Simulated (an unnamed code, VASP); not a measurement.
# Pb in VASP and in the unnamed code

```
Pb
1.0
     0.00000    2.46980    2.46980
     2.46980    0.00000    2.46980
     2.46980    2.46980    0.00000
Pb
1
Direct
  0.00000 0.00000 0.00000
```

Alike in both runs: task single point; functional PBE; k mesh 6 × 6 × 6; occupations gaussian, width 0.1 eV; no spin polarisation.

|  | VASP | unnamed code |
| --- | --- | --- |
| version | VASP 6.6.1 | unnamed code |
| potentials or method | VASP PAW PBE potentials, release 64 (Pb_d) | scalar-relativistic, plane waves, PAW |
| plane-wave cutoff (eV) | 500 | 420 |
| valence electrons in the cell | 14 | 14 |

|  | VASP | unnamed code | unnamed code less VASP |
| --- | --- | --- | --- |
| gap on the k mesh at the Fermi level (eV) | none | none | - |
| pressure (GPa) | 3.6 | 3.6 | +0.07 |

A gap of «none» marks a metal or a gap that the smearing closes. The functional is the same, so the differences come from potentials, cutoffs and numerics.

The k mesh is coarse, so the values compare programs but aren't converged. Neither program's run includes spin-orbit coupling.

How long it took:

|  | VASP | unnamed code |
| --- | --- | --- |
| wall time | not given | 0.31 s |
| run on | 1 core | 4 threads |
| processor | Intel Xeon 8259CL | Intel Xeon 6975P-C (Granite Rapids) |
| launch command | `mpirun -np 1 vasp_std > vasp.out` | `dft run input.yaml --threads 4 --pin off --max-ram 12288MiB --backend cpu --events-out ev --progress --plain --runs-dir out` |

Each run was timed once on a host shared with other jobs, which can slow it. A time includes anything else that the run computed. The unnamed code was a development build.
